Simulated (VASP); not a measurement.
# Pd (Fm-3m) in VASP: single point with LDA

Aim: the single point of Pd with LDA.

Program: VASP 6.6.1. These are calculated values, not measurements. Logs are shortened: lines on timing, memory, paths and dates and some standing lists are left out, and cuts for length are marked.

## Step 1: The cell of the first run

It takes space group Fm-3m (No. 225, cubic). The conventional cell has a = 3.845 Å, b = 3.845 Å, c = 3.845 Å, α = 90.00°, β = 90.00°, γ = 90.00°. Within 3.6 Å of Pd (site symmetry m-3m) lie 12 Pd at 2.72 Å.

## Step 2: Single point, LDA

INCAR reads:

```
ALGO = Normal
EDIFF = 1E-6
ENCUT = 500
GGA_COMPAT = False
ISIF = 2
ISMEAR = 0
LASPH = True
LCHARG = False
LREAL = False
LWAVE = False
NBANDS = 11
NELM = 120
PREC = Accurate
SIGMA = 0.1
```

KPOINTS reads:

```
k-points
0
Gamma
  8 8 8
```

POSCAR reads:

```
Pd
1.0
    0.0000000000      1.9225314820      1.9225314820
    1.9225314820      0.0000000000      1.9225314820
    1.9225314820      1.9225314820      0.0000000000
Pd
1
Direct
    0.0000000000      0.0000000000      0.0000000000
```

Potentials or basis: VASP PAW LDA potentials, release 64 (Pd).

The run is started by

```sh
$ cat potpaw_LDA.64/Pd/POTCAR > POTCAR
$ mpirun -np 1 vasp_std > vasp.out
```

OUTCAR:

```text
EDIFF = 1E-6
   ENCUT = 500
   ISIF = 2
   ISMEAR = 0
   LASPH = True
   LREAL = False
   NELM = 120
   PREC = Accurate

 ion  position               nearest neighbor table
   1  0.000  0.000  0.000-

  LATTYP: Found a face centered cubic cell.
 ALAT       =     3.8450629640

  Lattice vectors:

 A1 = (   0.0000000000,   1.9225314820,   1.9225314820)
 A2 = (   1.9225314820,   0.0000000000,   1.9225314820)
 A3 = (   1.9225314820,   1.9225314820,   0.0000000000)

Analysis of symmetry for initial positions (statically):
=====================================================================
 Subroutine PRICEL returns:
 Original cell was already a primitive cell.

 Routine SETGRP: Setting up the symmetry group for a
 face centered cubic supercell.

 Subroutine GETGRP returns: Found 48 space group operations
 (whereof 48 operations were pure point group operations)
 out of a pool of 48 trial point group operations.

The static configuration has the point symmetry O_h .

Analysis of symmetry for dynamics (positions and initial velocities):
=====================================================================
 Subroutine PRICEL returns:
 Original cell was already a primitive cell.

 Routine SETGRP: Setting up the symmetry group for a
 face centered cubic supercell.

 Subroutine GETGRP returns: Found 48 space group operations
 (whereof 48 operations were pure point group operations)
 out of a pool of 48 trial point group operations.

The dynamic configuration has the point symmetry O_h .

 Subroutine INISYM returns: Found 48 space group operations
 (whereof 48 operations are pure point group operations),
 and found     1 'primitive' translations

----------------------------------------------------------------------------------------

                                     Primitive cell

  volume of cell :      14.2118

  direct lattice vectors                    reciprocal lattice vectors
     0.000000000  1.922531482  1.922531482    -0.260073765  0.260073765  0.260073765
     1.922531482  0.000000000  1.922531482     0.260073765 -0.260073765  0.260073765
     1.922531482  1.922531482  0.000000000     0.260073765  0.260073765 -0.260073765

  length of vectors
     2.718870096  2.718870096  2.718870096     0.450460974  0.450460974  0.450460974

  position of ions in fractional coordinates (direct lattice)
     0.000000000  0.000000000  0.000000000

  ion indices of the primitive-cell ions
   primitive index   ion index
                 1           1

----------------------------------------------------------------------------------------

 KPOINTS: k-points

Automatic generation of k-mesh.
 Grid dimensions read from file:
 generate k-points for:    8    8    8

 Generating k-lattice:

  Cartesian coordinates                     Fractional coordinates (reciprocal lattice)
    -0.032509221  0.032509221  0.032509221     0.125000000  0.000000000  0.000000000
     0.032509221 -0.032509221  0.032509221     0.000000000  0.125000000  0.000000000
     0.032509221  0.032509221 -0.032509221     0.000000000  0.000000000  0.125000000

  Length of vectors
     0.056307622  0.056307622  0.056307622

  Shift w.r.t. Gamma in fractional coordinates (k-lattice)
     0.000000000  0.000000000  0.000000000

 Subroutine IBZKPT returns following result:
 ===========================================

 Found     29 irreducible k-points:

 Following reciprocal coordinates:
            Coordinates               Weight
  0.000000  0.000000  0.000000      1.000000
  0.125000  0.000000  0.000000      8.000000
  0.250000  0.000000  0.000000      8.000000
  0.375000  0.000000  0.000000      8.000000
  0.500000  0.000000  0.000000      4.000000
  0.125000  0.125000  0.000000      6.000000
[... 16 lines left out ...]
  0.500000  0.250000  0.125000     48.000000
 -0.375000  0.250000  0.125000     24.000000
 [... further k-points ...]
   k-points           NKPTS =     29   k-points in BZ     NKDIM =     29   number of bands    NBANDS=     11
   number of dos      NEDOS =    301   number of ions     NIONS =      1
   total plane-waves  NPLWV =   8000
   dimension x,y,z NGX =    20 NGY =   20 NGZ =   20
   dimension x,y,z NGXF=    40 NGYF=   40 NGZF=   40
   ions per type =               1
   NGX,Y,Z   is equivalent  to a cutoff of  12.23, 12.23, 12.23 a.u.
   NGXF,Y,Z  is equivalent  to a cutoff of  24.46, 24.46, 24.46 a.u.
 SYSTEM =  unknown system
   PREC   = accura    normal or accurate (medium, high low for compatibility)
   ISTART =      0    job   : 0-new  1-cont  2-samecut
   ICHARG =      2    charge: 1-file 2-atom 10-const
   ISPIN  =      1    spin polarized calculation?
   LNONCOLLINEAR =      F non collinear calculations
   LSORBIT =      F    spin-orbit coupling
   LASPH  =      T    aspherical Exc in radial PAW
   ENCUT  =  500.0 eV  36.75 Ry    6.06 a.u.   4.96  4.96  4.96*2*pi/ulx,y,z
   NELM   =    120;   NELMIN=  2; NELMDL= -5     # of ELM steps
   EDIFF  = 0.1E-05   stopping-criterion for ELM
   LREAL  =      F    real-space projection
   EDIFFG = 0.1E-04   stopping-criterion for IOM
   NSW    =      0    number of steps for IOM
   IBRION =     -1    ionic relax: 0-MD 1-quasi-New 2-CG
   NFREE  =      0    steps in history (QN), initial steepest desc. (CG)
   ISIF   =      2    stress and relaxation
   ISYM   =      2    0-nonsym 1-usesym 2-fastsym
   POTIM  = 0.5000    time-step for ionic-motion
   TEBEG  =    0.0;   TEEND  =   0.0 temperature during run
   PSTRESS=    0.0 pullay stress
   NELECT =      10.0000    total number of electrons
   NUPDOWN=      -1.0000    fix difference up-down
   EMIN   =  10.00;   EMAX   =-10.00  energy-range for DOS
   EFERMI =   0.00;   METHOD = LEGACY
   ISMEAR =     0;   SIGMA  =   0.10  broadening in eV -4-tet -1-fermi 0-gaus
   EFERMI_NEDOS =   21; number of points for ismear=-14 and -15
   IALGO  =     38    algorithm
   IMIX   =      4    mixing-type and parameters
     AMIX     =   0.40;   BMIX     =  1.00
     AMIX_MAG =   1.60;   BMIX_MAG =  1.00
  volume/ion in A,a.u.               =      14.21        95.91
  Fermi-wavevector in a.u.,A,eV,Ry     =   1.456101  2.751631 28.847465  2.120229
  Thomas-Fermi vector in A             =   2.573058
   LORBIT       =      0    0 simple, 1 ext, 2 COOP (PROOUT), +10 PAW based schemes
   GGA     = CA    functional components
   LHFCALC =     F    Hartree Fock is set to
   AEXX    =    0.0000 exact exchange contribution
   IVDW    =     0    specifies the selected vdW correction
   LEPSILON=     F    determine dielectric tensor
   LRPA    =     F    only Hartree local field effects (RPA)
 non-spin polarized calculation
 Gauss-broadening in eV      SIGMA  =   0.10
  energy-cutoff  :      500.00
  volume of cell :       14.21
 maximum number of plane-waves:       371
   NGX =  9   NGY =  9   NGZ =  9

 number of electron      10.0000005 magnetization

 Free energy of the ion-electron system (eV)
  ---------------------------------------------------
  ext. energy  EPLUGINS =         0.00000000
  ---------------------------------------------------
  free energy    TOTEN  =        -6.47252372 eV

  energy without entropy =       -6.46003486  energy(sigma->0) =       -6.46627929

 E-fermi :  10.3557     XC(G=0): -13.7403

 val. band max:       10.3102419438   @ k =  -0.3750   0.3750   0.1250
 cond. band min:      10.3667113260   @ k =   0.5000   0.2500   0.0000
 fundamental gap:      0.0564693822
 Fermi energy:        10.3557423499

 k-point     1 :       0.0000    0.0000    0.0000
  band No.  band energies     occupation
      1       2.7115      2.00000
      2       7.2328      2.00000
      3       7.2328      2.00000
      4       7.2328      2.00000
      5       8.9768      2.00000
      6       8.9768      2.00000
      7      27.3810      0.00000
      8      32.3091      0.00000
      9      32.3091      0.00000
     10      32.3091      0.00000
     11      35.9856      0.00000

 k-point     2 :       0.1250    0.0000    0.0000
  band No.  band energies     occupation
      1       3.2775      2.00000
      2       7.0488      2.00000
      3       7.4169      2.00000
      4       7.4169      2.00000
      5       8.9026      2.00000
      6       8.9026      2.00000
      7      27.9146      0.00000
      8      29.6285      0.00000
      9      32.9995      0.00000
     10      32.9995      0.00000
     11      36.0232      0.00000

 k-point     3 :       0.2500    0.0000    0.0000
  band No.  band energies     occupation
      1       4.4482      2.00000
      2       7.1762      2.00000
      3       7.5468      2.00000
      4       7.5468      2.00000
      5       9.1310      2.00000
      6       9.1310      2.00000
      7      25.0274      0.00000
      8      28.5322      0.00000
      9      34.2650      0.00000
     10      34.2650      0.00000
     11      35.9300      0.00000

 k-point     4 :       0.3750    0.0000    0.0000
  band No.  band energies     occupation
      1       4.7008      2.00000
      2       7.3155      2.00000
      3       7.3155      2.00000
      4       9.1998      2.00000
      5       9.8723      2.00000
      6       9.8723      2.00000
      7      20.4947      0.00000
      8      27.3448      0.00000
      9      32.6374      0.00000
     10      32.6374      0.00000
     11      36.0014      0.00000
[... 239 lines left out ...]
 k-point    22 :       0.3750    0.2500    0.1250
  band No.  band energies     occupation
      1       5.4887      2.00000
      2       6.1411      2.00000
      3       7.2759      2.00000
      4       8.6060      2.00000
      5       8.8058      2.00000
      6      10.5535      0.00516
      7      25.5425      0.00000
      8      26.4553      0.00000
      9      29.8434      0.00000
     10      32.4367      0.00000
     11      35.8892      0.00000

 k-point    23 :       0.5000    0.2500    0.1250
  band No.  band energies     occupation
      1       5.6615      2.00000
      2       6.5899      2.00000
      3       7.0200      2.00000
      4       8.4095      2.00000
      5       9.7200      2.00000
      6      12.7923      0.00000
      7      21.1760      0.00000
      8      25.6483      0.00000
      9      27.8255      0.00000
     10      32.6047      0.00000
     11      36.1587      0.00000

 k-point    24 :      -0.3750    0.2500    0.1250
  band No.  band energies     occupation
      1       5.5985      2.00000
      2       6.3828      2.00000
      3       7.6424      2.00000
      4       8.1631      2.00000
      5      10.1199      1.99915
      6      15.1782      0.00000
      7      17.8253      0.00000
      8      26.1528      0.00000
      9      26.4872      0.00000
     10      31.6026      0.00000
     11      36.0326      0.00000

 [... further k-points ...]

------------------------ aborting loop because EDIFF is reached ----------------------------------------

  FORCE on cell =-STRESS in cart. coord.  units (eV):
  Direction    XX          YY          ZZ          XY          YZ          ZX
  --------------------------------------------------------------------------------------
  -------------------------------------------------------------------------------------
  Total        0.0267630      0.0267630      0.0267630      0.0000000      0.0000000      0.0000000
  in kB        3.0171314      3.0171314      3.0171314      0.0000000      0.0000000      0.0000000
  external PRESSURE =       3.0171314 kB  Pullay stress =       0.0000000 kB

 VOLUME and BASIS-vectors are now :
 -----------------------------------------------------------------------------
  energy-cutoff  :      500.00
  volume of cell :       14.21
      direct lattice vectors                 reciprocal lattice vectors
     0.000000000  1.922531482  1.922531482    -0.260073765  0.260073765  0.260073765
     1.922531482  0.000000000  1.922531482     0.260073765 -0.260073765  0.260073765
     1.922531482  1.922531482  0.000000000     0.260073765  0.260073765 -0.260073765

 POSITION                                       TOTAL-FORCE (eV/Angst)
 -----------------------------------------------------------------------------------
      0.00000      0.00000      0.00000         0.000000      0.000000     -0.000000
 -----------------------------------------------------------------------------------
    total drift:                                0.000000      0.000000     -0.000000

  FREE ENERGIE OF THE ION-ELECTRON SYSTEM (eV)
  ---------------------------------------------------
  free  energy   TOTEN  =        -6.4725237249 eV

  energy  without entropy=       -6.4600348575  energy(sigma->0) =       -6.46627929
```

It took 4.7 s on 1 thread of Intel Xeon 8481C, shared host; peak memory 0.12 GiB.

What came out:

```
Free energy            : -6.4725 eV
Pressure               : 0.3 GPa
Band gap on the k mesh : zero (bands 5 and 6 overlap by 1.71 eV)
```

Levels at points of the mesh, in eV from the Fermi level:
```
           k point  band 2  band 3  band 4  band 5  band 6  band 7  band 8  band 9
(0.00, 0.00, 0.00)   -3.12   -3.12   -3.12   -1.38   -1.38   17.03   21.95   21.95
(0.50, 0.00, 0.00)   -3.17   -3.17   -0.09   -0.09    0.74    7.47   16.40   21.17
(0.50, 0.50, 0.00)   -5.55   -0.11    0.25    0.25    3.14   11.01   13.15   13.15
```

The gap in the log of VASP goes by the Fermi energy; the results here count the filled bands.